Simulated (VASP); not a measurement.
# GaP (R3m) in VASP: notebook, part 2 of 2

VASP 6.6.1. Earlier steps stand in the parts before.

**4. Single point, PBE (atom 5 (P) moved -0.120 Å along Cartesian [1 1 1])**

INCAR reads:

```
SYSTEM = GaP
  PREC = Accurate
  ENCUT = 500
  EDIFF = 1E-6
  ISMEAR = 0
  SIGMA = 0.05
  LREAL = .False.
  LASPH = .True.
  NELM = 120
  ALGO = Normal
  ISIF = 2
  LWAVE = .False.
  LCHARG = .False.
  GGA = PE
  NBANDS = 46
  GGA_COMPAT = .False.
```

KPOINTS reads:

```
Automatic mesh
0
Gamma
  6 6 6
  0 0 0
```

POSCAR reads:

```
GaP
1.0
    5.5050736220      0.0000000000      0.0000000000
    0.0000000000     -5.5050736220      0.0000000000
    0.0000000000      0.0000000000     -5.5050736220
Ga P
4 4
Direct
    0.0000000000      0.0000000000      0.0000000000
    0.5000000000      0.5000000000      0.0000000000
    0.5000000000      0.0000000000      0.5000000000
    0.0000000000      0.5000000000      0.5000000000
    0.7374148763      0.7625851237      0.7625851237
    0.2500000000      0.2500000000      0.7500000000
    0.2500000000      0.7500000000      0.2500000000
    0.7500000000      0.2500000000      0.2500000000
```

Potentials or basis: VASP PAW PBE potentials, release 64 (Ga_d, P).

Started as:

```bash
cat potpaw_PBE.64/Ga_d/POTCAR potpaw_PBE.64/P/POTCAR > POTCAR
mpirun -np 1 vasp_std > vasp.out
```

OUTCAR:

```text
SYSTEM = GaP
   PREC = Accurate
   ENCUT = 500
   EDIFF = 1E-6
   ISMEAR = 0
   LREAL = .False.
   LASPH = .True.
   NELM = 120
   ISIF = 2
   GGA = PE

 ion  position               nearest neighbor table
   1  0.000  0.000  0.000-   5 2.35   6 2.38   7 2.38   8 2.38
   2  0.500  0.500  0.000-   5 2.35   6 2.38   7 2.38   8 2.38
   3  0.500  0.000  0.500-   5 2.35   6 2.38   7 2.38   8 2.38
   4  0.000  0.500  0.500-   6 2.38   7 2.38   8 2.38   5 2.50
   5  0.737  0.763  0.763-   1 2.35   2 2.35   3 2.35   4 2.50
   6  0.250  0.250  0.750-   1 2.38   2 2.38   3 2.38   4 2.38
   7  0.250  0.750  0.250-   1 2.38   2 2.38   3 2.38   4 2.38
   8  0.750  0.250  0.250-   1 2.38   2 2.38   3 2.38   4 2.38

  LATTYP: Found a simple cubic cell.
 ALAT       =     5.5050736220

  Lattice vectors:

 A1 = (   5.5050736220,   0.0000000000,   0.0000000000)
 A2 = (   0.0000000000,  -5.5050736220,   0.0000000000)
 A3 = (   0.0000000000,   0.0000000000,  -5.5050736220)

Analysis of symmetry for initial positions (statically):
=====================================================================
 Subroutine PRICEL returns:
 Original cell was already a primitive cell.

 Routine SETGRP: Setting up the symmetry group for a
 simple cubic supercell.

 Subroutine GETGRP returns: Found  6 space group operations
 (whereof  2 operations were pure point group operations)
 out of a pool of 48 trial point group operations.

The static configuration has the point symmetry C_1h.
 The point group associated with its full space group is C_3v.

Analysis of symmetry for dynamics (positions and initial velocities):
=====================================================================
 Subroutine PRICEL returns:
 Original cell was already a primitive cell.

 Routine SETGRP: Setting up the symmetry group for a
 simple cubic supercell.

[... 139 lines left out ...]
  Fermi-wavevector in a.u.,A,eV,Ry     =   1.237150  2.337875 20.824279  1.530541
  Thomas-Fermi vector in A             =   2.371730
   LORBIT       =      0    0 simple, 1 ext, 2 COOP (PROOUT), +10 PAW based schemes
   GGA     = PE    functional components
   LHFCALC =     F    Hartree Fock is set to
   AEXX    =    0.0000 exact exchange contribution
   IVDW    =     0    specifies the selected vdW correction
   LEPSILON=     F    determine dielectric tensor
   LRPA    =     F    only Hartree local field effects (RPA)
 non-spin polarized calculation
 Gauss-broadening in eV      SIGMA  =   0.05
  energy-cutoff  :      500.00
  volume of cell :      166.84
 maximum number of plane-waves:      4260
   NGX = 21   NGY = 21   NGZ = 21

 number of electron      72.0000027 magnetization

 Free energy of the ion-electron system (eV)
  ---------------------------------------------------
  ext. energy  EPLUGINS =         0.00000000
  ---------------------------------------------------
  free energy    TOTEN  =       -36.43871660 eV

  energy without entropy =      -36.43871660  energy(sigma->0) =      -36.43871660

 E-fermi :   4.6875     XC(G=0):  -9.6983

 val. band max:        4.4514148759   @ k =   0.0000   0.0000   0.0000
 cond. band min:       5.8498917002   @ k =   0.5000   0.5000   0.5000
 fundamental gap:      1.3984768243
 Fermi energy:         4.6875312976

 k-point     1 :       0.0000    0.0000    0.0000
  band No.  band energies     occupation
      1     -10.2716      2.00000
      2     -10.2631      2.00000
      3     -10.2631      2.00000
      4     -10.1603      2.00000
      5     -10.1603      2.00000
      6     -10.1562      2.00000
[... 1165 lines left out ...]
     45       9.9037      0.00000
     46      10.0214      0.00000

 [... further k-points ...]

------------------------ aborting loop because EDIFF is reached ----------------------------------------

  FORCE on cell =-STRESS in cart. coord.  units (eV):
  Direction    XX          YY          ZZ          XY          YZ          ZX
  --------------------------------------------------------------------------------------
  -------------------------------------------------------------------------------------
  Total        0.0678552      0.0678552      0.0678552     -0.3749890     -0.3749890     -0.3749890
  in kB        0.6516344      0.6516344      0.6516344     -3.6011373     -3.6011373     -3.6011373
  external PRESSURE =       0.6516344 kB  Pullay stress =       0.0000000 kB

 VOLUME and BASIS-vectors are now :
 -----------------------------------------------------------------------------
  energy-cutoff  :      500.00
  volume of cell :      166.84
      direct lattice vectors                 reciprocal lattice vectors
     5.505073622  0.000000000  0.000000000     0.181650613  0.000000000  0.000000000
     0.000000000 -5.505073622  0.000000000     0.000000000 -0.181650613  0.000000000
     0.000000000  0.000000000 -5.505073622     0.000000000  0.000000000 -0.181650613

 POSITION                                       TOTAL-FORCE (eV/Angst)
 -----------------------------------------------------------------------------------
      0.00000      0.00000      0.00000         0.099455     -0.156793     -0.156793
      2.75254     -2.75254      0.00000        -0.156793      0.099455     -0.156793
      2.75254      0.00000     -2.75254        -0.156793     -0.156793      0.099455
      0.00000     -2.75254     -2.75254        -0.312043     -0.312043     -0.312043
      4.05952     -4.19809     -4.19809         0.661546      0.661546      0.661546
      1.37627     -1.37627     -4.12881        -0.079526     -0.079526      0.023681
      1.37627     -4.12881     -1.37627        -0.079526      0.023681     -0.079526
      4.12881     -1.37627     -1.37627         0.023681     -0.079526     -0.079526
 -----------------------------------------------------------------------------------
    total drift:                               -0.000195     -0.000195     -0.000195

  FREE ENERGIE OF THE ION-ELECTRON SYSTEM (eV)
  ---------------------------------------------------
  free  energy   TOTEN  =       -36.4387166046 eV

  energy  without entropy=      -36.4387166046  energy(sigma->0) =      -36.43871660
```

OSZICAR:

```text
N       E                     dE             d eps       ncg     rms          rms(c)
DAV:   1     0.629367947830E+03    0.62937E+03   -0.32273E+04  3180   0.224E+03
DAV:   2     0.655857703777E+02   -0.56378E+03   -0.54092E+03  3134   0.590E+02
DAV:   3    -0.311373505497E+02   -0.96723E+02   -0.93771E+02  3402   0.172E+02
DAV:   4    -0.372979807696E+02   -0.61606E+01   -0.61113E+01  3764   0.434E+01
DAV:   5    -0.374772810393E+02   -0.17930E+00   -0.17899E+00  3946   0.729E+00    0.830E+00
DAV:   6    -0.365190092694E+02    0.95827E+00   -0.19003E+00  4364   0.142E+01    0.509E+00
DAV:   7    -0.364352824773E+02    0.83727E-01   -0.84219E-01  3380   0.404E+00    0.214E+00
DAV:   8    -0.364391662057E+02   -0.38837E-02   -0.16038E-01  3842   0.527E+00    0.263E-01
DAV:   9    -0.364374911346E+02    0.16751E-02   -0.19919E-02  3996   0.364E+00    0.956E-02
DAV:  10    -0.364383362711E+02   -0.84514E-03   -0.64484E-03  3510   0.655E-01    0.589E-02
DAV:  11    -0.364386807857E+02   -0.34451E-03   -0.13991E-03  3652   0.358E-01    0.254E-02
DAV:  12    -0.364387093321E+02   -0.28546E-04   -0.21770E-04  3300   0.151E-01    0.131E-02
DAV:  13    -0.364387159978E+02   -0.66657E-05   -0.53210E-05  3768   0.668E-02    0.704E-03
DAV:  14    -0.364387166046E+02   -0.60681E-06   -0.55571E-06  3348   0.274E-02
   1 F= -.36438717E+02 E0= -.36438717E+02  d E =-.269778E-13
```

Wall time 3.3 min (1 thread of Intel Xeon 6975P-C (Granite Rapids), shared host); peak memory 0.33 GiB.

What came out:

```
Free energy            : -36.4387 eV
Pressure               : 0.1 GPa
Largest force          : 1.146 eV/Å
Band gap on the k mesh : 1.40 eV
```

Forces in eV/Å, atoms in the order of the input:
```
Ga   0.099 -0.157 -0.157
Ga  -0.157  0.099 -0.157
Ga  -0.157 -0.157  0.099
Ga  -0.312 -0.312 -0.312
P    0.662  0.662  0.662
P   -0.080 -0.080  0.024
P   -0.080  0.024 -0.080
P    0.024 -0.080 -0.080
```

Caveat: the cell differs from its parent crystal (atom 5 (P) moved -0.120 Å along Cartesian [1 1 1]); forces of over 1 eV/Å act on the atoms, so gaps and moduli don't describe the material at rest.
